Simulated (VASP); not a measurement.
# SnSe2 (P-3m1) in VASP: a series of runs

Runs on SnSe2. Level: PBE. Tasks: single point.

All numbers are computed with VASP 6.6.1; they aren't measurements. Logs are shortened: lines on timing, memory, paths and dates and some standing lists are left out, and cuts for length are marked.

### 1 The cell of the first run

Symmetry: P-3m1, No. 164, trigonal system. The conventional cell has a = 3.883 Å, b = 3.883 Å, c = 6.900 Å, α = 90.00°, β = 90.00°, γ = 120.00°. Within 3.6 Å of Sn (site symmetry -3m) lie 6 Se at 2.75 Å. Within 3.6 Å of Se (site symmetry 3m) lie 3 Sn at 2.75 Å.

### 2 Single point, PBE

The input, INCAR:

```
SYSTEM = SnSe2
ALGO = Normal
EDIFF = 1E-6
ENCUT = 500
GGA = PE
GGA_COMPAT = .False.
ISIF = 2
ISMEAR = -1
LASPH = .True.
LCHARG = .False.
LREAL = .False.
LWAVE = .False.
NBANDS = 20
NELM = 120
PREC = Accurate
SIGMA = 0.01
```

The input, KPOINTS:

```
k-points
0
Gamma
  5 5 3
  0 0 0
```

The input, POSCAR:

```
SnSe2
1.0
    3.8826326090      0.0000000000      0.0000000000
   -1.9413163045      3.3624584730      0.0000000000
    0.0000000000      0.0000000000      6.8997442342
Sn Se
1 2
Direct
    0.0000000000      0.0000000000      0.0000000000
    0.3333333333      0.6666666667      0.2302312655
    0.6666666667      0.3333333333      0.7697687345
```

Potentials or basis: VASP PAW PBE potentials, release 64 (Sn_d, Se).

Started as:

```sh
$ cat potpaw_PBE.64/Sn_d/POTCAR potpaw_PBE.64/Se/POTCAR > POTCAR
$ mpirun -np 1 vasp_std > vasp.out
```

OUTCAR:

```text
SYSTEM = SnSe2
   EDIFF = 1E-6
   ENCUT = 500
   GGA = PE
   ISIF = 2
   ISMEAR = -1
   LASPH = .True.
   LREAL = .False.
   NELM = 120
   PREC = Accurate

 ion  position               nearest neighbor table
   1  0.000  0.000  0.000-   2 2.75   3 2.75   3 2.75   2 2.75   3 2.75   2 2.75
   2  0.333  0.667  0.230-   1 2.75   1 2.75   1 2.75
   3  0.667  0.333  0.770-   1 2.75   1 2.75   1 2.75

  LATTYP: Found a hexagonal cell.
 ALAT       =     3.8826326090
 C/A-ratio  =     1.7770788352

  Lattice vectors:

 A1 = (   3.8826326090,   0.0000000000,   0.0000000000)
 A2 = (  -1.9413163045,   3.3624584730,   0.0000000000)
 A3 = (   0.0000000000,   0.0000000000,   6.8997442342)

Analysis of symmetry for initial positions (statically):
=====================================================================
 Subroutine PRICEL returns:
 Original cell was already a primitive cell.

 Routine SETGRP: Setting up the symmetry group for a
 hexagonal supercell.

 Subroutine GETGRP returns: Found 12 space group operations
 (whereof 12 operations were pure point group operations)
 out of a pool of 24 trial point group operations.

The static configuration has the point symmetry D_3d.

Analysis of symmetry for dynamics (positions and initial velocities):
=====================================================================
 Subroutine PRICEL returns:
 Original cell was already a primitive cell.

 Routine SETGRP: Setting up the symmetry group for a
 hexagonal supercell.

 Subroutine GETGRP returns: Found 12 space group operations
 (whereof 12 operations were pure point group operations)
 out of a pool of 24 trial point group operations.

The dynamic configuration has the point symmetry D_3d.

 Subroutine INISYM returns: Found 12 space group operations
 (whereof 12 operations are pure point group operations),
 and found     1 'primitive' translations

----------------------------------------------------------------------------------------

                                     Primitive cell

  volume of cell :      90.0775

  direct lattice vectors                    reciprocal lattice vectors
     3.882632609  0.000000000  0.000000000     0.257557204  0.148700721  0.000000000
    -1.941316304  3.362458473  0.000000000     0.000000000  0.297401442  0.000000000
     0.000000000  0.000000000  6.899744234     0.000000000  0.000000000  0.144932909

  length of vectors
[... 61 lines left out ...]
 SYSTEM =  SnSe2
   PREC   = accura    normal or accurate (medium, high low for compatibility)
   ISTART =      0    job   : 0-new  1-cont  2-samecut
   ICHARG =      2    charge: 1-file 2-atom 10-const
   ISPIN  =      1    spin polarized calculation?
   LNONCOLLINEAR =      F non collinear calculations
   LSORBIT =      F    spin-orbit coupling
   LASPH  =      T    aspherical Exc in radial PAW
   ENCUT  =  500.0 eV  36.75 Ry    6.06 a.u.   7.08  7.08 12.58*2*pi/ulx,y,z
   NELM   =    120;   NELMIN=  2; NELMDL= -5     # of ELM steps
   EDIFF  = 0.1E-05   stopping-criterion for ELM
   LREAL  =      F    real-space projection
[... 7 lines left out ...]
   TEBEG  =    0.0;   TEEND  =   0.0 temperature during run
   PSTRESS=    0.0 pullay stress
   NELECT =      26.0000    total number of electrons
   NUPDOWN=      -1.0000    fix difference up-down
   EMIN   =  10.00;   EMAX   =-10.00  energy-range for DOS
   EFERMI =   0.00;   METHOD = LEGACY
   ISMEAR =    -1;   SIGMA  =   0.01  broadening in eV -4-tet -1-fermi 0-gaus
   EFERMI_NEDOS =   21; number of points for ismear=-14 and -15
   IALGO  =     38    algorithm
   IMIX   =      4    mixing-type and parameters
     AMIX     =   0.40;   BMIX     =  1.00
     AMIX_MAG =   1.60;   BMIX_MAG =  1.00
  volume/ion in A,a.u.               =      30.03       202.62
  Fermi-wavevector in a.u.,A,eV,Ry     =   1.081917  2.044526 15.926218  1.170544
  Thomas-Fermi vector in A             =   2.217945
   LORBIT       =      0    0 simple, 1 ext, 2 COOP (PROOUT), +10 PAW based schemes
   GGA     = PE    functional components
   LHFCALC =     F    Hartree Fock is set to
   AEXX    =    0.0000 exact exchange contribution
   IVDW    =     0    specifies the selected vdW correction
   LEPSILON=     F    determine dielectric tensor
   LRPA    =     F    only Hartree local field effects (RPA)
 non-spin polarized calculation
  energy-cutoff  :      500.00
  volume of cell :       90.08
 maximum number of plane-waves:      2303
   NGX = 15   NGY = 15   NGZ = 25

 number of electron      26.0000005 magnetization

 Free energy of the ion-electron system (eV)
  ---------------------------------------------------
  ext. energy  EPLUGINS =         0.00000000
  ---------------------------------------------------
  free energy    TOTEN  =       -11.84281195 eV

  energy without entropy =      -11.84281195  energy(sigma->0) =      -11.84281195

 E-fermi :   2.8383     XC(G=0):  -8.6364

 val. band max:        2.5821697084   @ k =   0.2000   0.0000   0.0000
 cond. band min:       3.4639120382   @ k =   0.0000   0.4000   0.3333
 fundamental gap:      0.8817423298
 Fermi energy:         2.8382596387

 k-point     1 :       0.0000    0.0000    0.0000
  band No.  band energies     occupation
      1     -18.5164      2.00000
      2     -18.5164      2.00000
      3     -18.4885      2.00000
      4     -18.4779      2.00000
      5     -18.4779      2.00000
      6     -10.7290      2.00000
[... 265 lines left out ...]
     19      11.2634      0.00000
     20      12.3062      0.00000

------------------------ aborting loop because EDIFF is reached ----------------------------------------

  FORCE on cell =-STRESS in cart. coord.  units (eV):
  Direction    XX          YY          ZZ          XY          YZ          ZX
  --------------------------------------------------------------------------------------
  -------------------------------------------------------------------------------------
  Total        0.0272684      0.0272684      0.0597885      0.0000000      0.0000000      0.0000000
  in kB        0.4850136      0.4850136      1.0634385      0.0000000      0.0000000      0.0000000
  external PRESSURE =       0.6778219 kB  Pullay stress =       0.0000000 kB

 VOLUME and BASIS-vectors are now :
 -----------------------------------------------------------------------------
  energy-cutoff  :      500.00
  volume of cell :       90.08
      direct lattice vectors                 reciprocal lattice vectors
     3.882632609  0.000000000  0.000000000     0.257557204  0.148700721  0.000000000
    -1.941316304  3.362458473  0.000000000     0.000000000  0.297401442  0.000000000
     0.000000000  0.000000000  6.899744234     0.000000000  0.000000000  0.144932909

 POSITION                                       TOTAL-FORCE (eV/Angst)
 -----------------------------------------------------------------------------------
      0.00000      0.00000      0.00000        -0.000000      0.000000      0.000000
     -0.00000      2.24164      1.58854         0.000000      0.000000      0.011229
      1.94132      1.12082      5.31121        -0.000000     -0.000000     -0.011229
 -----------------------------------------------------------------------------------
    total drift:                               -0.000000     -0.000000      0.000000

  FREE ENERGIE OF THE ION-ELECTRON SYSTEM (eV)
  ---------------------------------------------------
  free  energy   TOTEN  =       -11.8428119547 eV

  energy  without entropy=      -11.8428119547  energy(sigma->0) =      -11.84281195
```

OSZICAR:

```text
N       E                     dE             d eps       ncg     rms          rms(c)
DAV:   1     0.198789478144E+03    0.19879E+03   -0.11981E+04   488   0.139E+03
DAV:   2     0.117972910367E+02   -0.18699E+03   -0.17964E+03   512   0.349E+02
DAV:   3    -0.112337159682E+02   -0.23031E+02   -0.22514E+02   596   0.112E+02
DAV:   4    -0.121009046431E+02   -0.86719E+00   -0.86538E+00   560   0.230E+01
DAV:   5    -0.121222914091E+02   -0.21387E-01   -0.21384E-01   696   0.378E+00    0.466E+00
DAV:   6    -0.118576455999E+02    0.26465E+00   -0.56840E-01   720   0.745E+00    0.299E+00
DAV:   7    -0.118421386559E+02    0.15507E-01   -0.15005E-01   544   0.234E+00    0.100E+00
DAV:   8    -0.118421573745E+02   -0.18719E-04   -0.12562E-02   604   0.101E+00    0.259E-01
DAV:   9    -0.118427495821E+02   -0.59221E-03   -0.15457E-03   532   0.311E-01    0.813E-02
DAV:  10    -0.118427774448E+02   -0.27863E-04   -0.13287E-04   592   0.776E-02    0.308E-02
DAV:  11    -0.118428119687E+02   -0.34524E-04   -0.49040E-05   524   0.402E-02    0.118E-02
DAV:  12    -0.118428119547E+02    0.14001E-07   -0.31189E-06   580   0.114E-02
   1 F= -.11842812E+02 E0= -.11842812E+02  d E =-.336814E-12
```

stdout:

```text
POSCAR found type information on POSCAR SnSe
 POSCAR found :  2 types and       3 ions
 scaLAPACK will be used
 LDA part: xc-table for (Slater+PW92), standard interpolation
 POSCAR, INCAR and KPOINTS ok, starting setup
 FFT: planning ... GRIDC
 FFT: planning ... GRID_SOFT
 FFT: planning ... GRID
 WAVECAR not read
 entering main loop
```

Run time: 17 s. Hardware: 1 thread of Intel Xeon (Emerald Rapids), shared host; peak memory 0.19 GiB.

Results:

```yaml
Free_energy: -11.8428 eV
Pressure: 0.1 GPa
Largest_force: 0.011 eV/Å
Band_gap_on_the_k_mesh: 0.88 eV (least direct gap 1.18 eV)
```

Forces in eV/Å, atoms in the order of the input:
```
Sn   0.000  0.000  0.000
Se   0.000  0.000  0.011
Se   0.000  0.000 -0.011
```

Levels at points of the mesh, in eV from the valence-band top:
```
           k point  band 11  band 12  band 13  band 14  band 15  band 16
(0.00, 0.00, 0.00)    -0.41    -0.12    -0.12     1.07     3.07     4.59
```

Caveat: spin-orbit coupling is left out, which moves the levels of the heavy elements; this functional lacks dispersion, which binds layers or chains, so the pressure and a relaxed spacing across them are unreliable.

### 3 Single point, PBE

This run uses another cell than the first one, of 29.73 Å³/atom.

INCAR is that of step 2.

KPOINTS is that of step 2.

The input, POSCAR:

```
SnSe2
1.0
    3.8696471187      0.0000000000      0.0000000000
   -1.9348235593      3.3512127085      0.0000000000
    0.0000000000      0.0000000000      6.8766679941
Sn Se
1 2
Direct
    0.0000000000      0.0000000000      0.0000000000
    0.3333333333      0.6666666667      0.2302312655
    0.6666666667      0.3333333333      0.7697687345
```

Potentials or basis: VASP PAW PBE potentials, release 64 (Sn_d, Se).

Started as:

```sh
$ cat potpaw_PBE.64/Sn_d/POTCAR potpaw_PBE.64/Se/POTCAR > POTCAR
$ mpirun -np 1 vasp_std > vasp.out
```

OUTCAR:

```text
SYSTEM = SnSe2
   EDIFF = 1E-6
   ENCUT = 500
   GGA = PE
   ISIF = 2
   ISMEAR = -1
   LASPH = .True.
   LREAL = .False.
   NELM = 120
   PREC = Accurate

 ion  position               nearest neighbor table
   1  0.000  0.000  0.000-   2 2.74   3 2.74   2 2.74   3 2.74   3 2.74   2 2.74
   2  0.333  0.667  0.230-   1 2.74   1 2.74   1 2.74
   3  0.667  0.333  0.770-   1 2.74   1 2.74   1 2.74

  LATTYP: Found a hexagonal cell.
 ALAT       =     3.8696471187
 C/A-ratio  =     1.7770788351

  Lattice vectors:

 A1 = (   3.8696471187,   0.0000000000,   0.0000000000)
 A2 = (  -1.9348235593,   3.3512127085,   0.0000000000)
 A3 = (   0.0000000000,   0.0000000000,   6.8766679941)

Analysis of symmetry for initial positions (statically):
=====================================================================
 Subroutine PRICEL returns:
 Original cell was already a primitive cell.

 Routine SETGRP: Setting up the symmetry group for a
 hexagonal supercell.

 Subroutine GETGRP returns: Found 12 space group operations
[... 148 lines left out ...]
  ---------------------------------------------------
  free energy    TOTEN  =       -11.84082754 eV

  energy without entropy =      -11.84082754  energy(sigma->0) =      -11.84082754

 E-fermi :   2.9617     XC(G=0):  -8.6794

 val. band max:        2.6741272292   @ k =   0.2000   0.0000   0.0000
 cond. band min:       3.5707165555   @ k =   0.0000   0.4000   0.3333
 fundamental gap:      0.8965893264
 Fermi energy:         2.9616902114

 k-point     1 :       0.0000    0.0000    0.0000
  band No.  band energies     occupation
      1     -18.4328      2.00000
      2     -18.4328      2.00000
      3     -18.4033      2.00000
      4     -18.3924      2.00000
      5     -18.3924      2.00000
      6     -10.7025      2.00000
[... 265 lines left out ...]
     19      11.3698      0.00000
     20      12.4368      0.00000

------------------------ aborting loop because EDIFF is reached ----------------------------------------

  FORCE on cell =-STRESS in cart. coord.  units (eV):
  Direction    XX          YY          ZZ          XY          YZ          ZX
  --------------------------------------------------------------------------------------
  -------------------------------------------------------------------------------------
  Total        0.3393004      0.3393004      0.3428243      0.0000000      0.0000000     -0.0000000
  in kB        6.0959792      6.0959792      6.1592911      0.0000000      0.0000000     -0.0000000
  external PRESSURE =       6.1170832 kB  Pullay stress =       0.0000000 kB

 VOLUME and BASIS-vectors are now :
 -----------------------------------------------------------------------------
  energy-cutoff  :      500.00
  volume of cell :       89.18
      direct lattice vectors                 reciprocal lattice vectors
     3.869647119  0.000000000  0.000000000     0.258421497  0.149199721  0.000000000
    -1.934823559  3.351212708  0.000000000     0.000000000  0.298399441  0.000000000
     0.000000000  0.000000000  6.876667994     0.000000000  0.000000000  0.145419264

 POSITION                                       TOTAL-FORCE (eV/Angst)
 -----------------------------------------------------------------------------------
      0.00000      0.00000      0.00000        -0.000000      0.000000      0.000000
     -0.00000      2.23414      1.58322        -0.000000      0.000000      0.096523
      1.93482      1.11707      5.29344         0.000000     -0.000000     -0.096523
 -----------------------------------------------------------------------------------
    total drift:                               -0.000000     -0.000000      0.000000

  FREE ENERGIE OF THE ION-ELECTRON SYSTEM (eV)
  ---------------------------------------------------
  free  energy   TOTEN  =       -11.8408275368 eV

  energy  without entropy=      -11.8408275368  energy(sigma->0) =      -11.84082754
```

OSZICAR:

```text
N       E                     dE             d eps       ncg     rms          rms(c)
DAV:   1     0.196104373173E+03    0.19610E+03   -0.11598E+04   480   0.137E+03
DAV:   2     0.105927780853E+02   -0.18551E+03   -0.17911E+03   508   0.345E+02
DAV:   3    -0.113600827226E+02   -0.21953E+02   -0.21572E+02   600   0.111E+02
DAV:   4    -0.121014845631E+02   -0.74140E+00   -0.74033E+00   568   0.219E+01
DAV:   5    -0.121205381751E+02   -0.19054E-01   -0.19052E-01   684   0.353E+00    0.472E+00
DAV:   6    -0.118564977760E+02    0.26404E+00   -0.55963E-01   728   0.746E+00    0.304E+00
DAV:   7    -0.118402148239E+02    0.16283E-01   -0.15463E-01   560   0.240E+00    0.995E-01
DAV:   8    -0.118401765538E+02    0.38270E-04   -0.12852E-02   620   0.104E+00    0.264E-01
DAV:   9    -0.118407676824E+02   -0.59113E-03   -0.15511E-03   544   0.313E-01    0.836E-02
DAV:  10    -0.118407915891E+02   -0.23907E-04   -0.12786E-04   624   0.772E-02    0.324E-02
DAV:  11    -0.118408276327E+02   -0.36044E-04   -0.50327E-05   524   0.402E-02    0.107E-02
DAV:  12    -0.118408275368E+02    0.95937E-07   -0.31765E-06   564   0.116E-02
   1 F= -.11840828E+02 E0= -.11840828E+02  d E =-.161256E-13
```

stdout:

```text
POSCAR found type information on POSCAR SnSe
 POSCAR found :  2 types and       3 ions
 scaLAPACK will be used
 LDA part: xc-table for (Slater+PW92), standard interpolation
 POSCAR, INCAR and KPOINTS ok, starting setup
 FFT: planning ... GRIDC
 FFT: planning ... GRID_SOFT
 FFT: planning ... GRID
 WAVECAR not read
 entering main loop
```

It took 19 s on 1 thread of Intel Xeon 8481C, shared host; peak memory 0.19 GiB.

What came out:

| Quantity | Value |
| --- | --- |
| Free energy | -11.8408 eV |
| Pressure | 0.6 GPa |
| Largest force | 0.097 eV/Å |
| Band gap on the k mesh | 0.90 eV (least direct gap 1.20 eV) |

Forces in eV/Å, atoms in the order of the input:
```
Sn   0.000  0.000  0.000
Se   0.000  0.000  0.097
Se   0.000  0.000 -0.097
```

Caveat: spin-orbit coupling is left out, which moves the levels of the heavy elements; this functional lacks dispersion, which binds layers or chains, so the pressure and a relaxed spacing across them are unreliable.
